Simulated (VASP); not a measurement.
A run of VASP 6.6.1 is set up as follows.

INCAR

```
ALGO = Normal
DIPOL = 0.5 0.5 0.371
EDIFF = 1E-6
ENCUT = 400
GGA = PS
GGA_COMPAT = F
IDIPOL = 3
ISIF = 2
ISMEAR = 0
LASPH = T
LCHARG = F
LDIPOL = T
LREAL = F
LWAVE = F
NBANDS = 31
NELM = 120
NELMDL = -8
PREC = Accurate
SIGMA = 0.1
```

KPOINTS

```
k-points
0
Gamma
  9 7 1
```

POSCAR

```
Si
1.0
    3.8417168266      0.0000000000      0.0000000000
    0.0000000000      5.4330080390      0.0000000000
    0.0000000000      0.0000000000     30.8313525750
Si
10
Direct
    0.4937599636     -0.0563567847      0.2647249049
   -0.0062442834      0.7473252275      0.2390555986
   -0.0063137796      0.5334853536      0.3059879602
    0.4936872460      0.2858765942      0.3090388356
    0.4936904741      0.0246906715      0.3704541992
   -0.0063112763      0.7753893908      0.3697997995
   -0.0063096171      0.5252065724      0.4323186853
    0.4936908779      0.2791436513      0.4324134511
    0.4935959213      0.0267389157      0.4937070048
   -0.0064166179      0.7827336288      0.4935143932
```

Potentials or basis: VASP PAW PBE potentials, release 64 (Si).

Launch:

```sh
$ cat potpaw_PBE.64/Si/POTCAR > POTCAR
$ mpirun -np 1 vasp_std > vasp.out
```

**Question.** Estimate the band gap on the k mesh.

**Answer.** Zero (bands 20 and 21 overlap by 0.40 eV).

**Question.** What does it give for the largest force?

**Answer.** 0.566 eV/Å.

Forces in eV/Å, atoms in the order of the input:
```
Si   0.000 -0.028 -0.041
Si   0.000  0.015  0.031
Si   0.000  0.003 -0.084
Si   0.000  0.008  0.052
Si   0.000 -0.099 -0.052
Si   0.000  0.056  0.073
Si   0.000  0.064  0.147
Si   0.000 -0.009  0.257
Si   0.000 -0.499 -0.099
Si   0.001  0.490 -0.283
```

Caveat: the PAW data sets were made with another functional, which shifts forces and pressure a little.

Timing: the PBEsol single point behind this (10 atoms in its input) needed 29 min on one MPI rank of virtual AMD Turin. The host was shared, so the time is rough.
